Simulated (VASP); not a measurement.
The system is Pd.

```xyz
1
Lattice="-1.5723 1.5723 1.5723 1.5723 -1.5723 1.5723 1.5723 1.5723 -1.5723" Properties=species:S:1:pos:R:3 pbc="T T T"
Pd    0.0000    0.0000    0.0000
```

This isn't the form of Pd at room conditions, which is fcc.

Base run:

- Program: VASP 6.6.1
- Functional: r2SCAN
- Potentials or basis: VASP PAW PBE potentials, release 64 (Pd)
- Cutoff: 550 eV
- k mesh: 13 × 13 × 13
- Occupations: fermi-dirac, width 0.1 eV
- Spin: collinear spin
- Starting moments: [0.3] μB
- Fixed moment: 0.3 μB

Its results: pressure -4.1 GPa; site moments Pd +0.30 μB.

Q: The run is repeated on the same cell with these changes: fixed moment from 0.3 μB to 0.8 μB; moments at the start from [0.3] to [0.8]. What comes out?

A: Pressure -1.6 GPa; site moments Pd +0.78 μB.

Caveats: the PAW data sets were made with another functional, which shifts forces and pressure a little; the total moment is fixed, so each spin has its own Fermi level and the state may be an excited one; the cell stands under tension (at least some runs).

Of two timed runs behind this (r2SCAN single point), the shorter needed 87 s of wall time and the longer 2 min, on one MPI rank of Intel Xeon 8481C. Launch command: `mpirun -np 1 vasp_std > vasp.out`. The hosts were shared with other jobs.
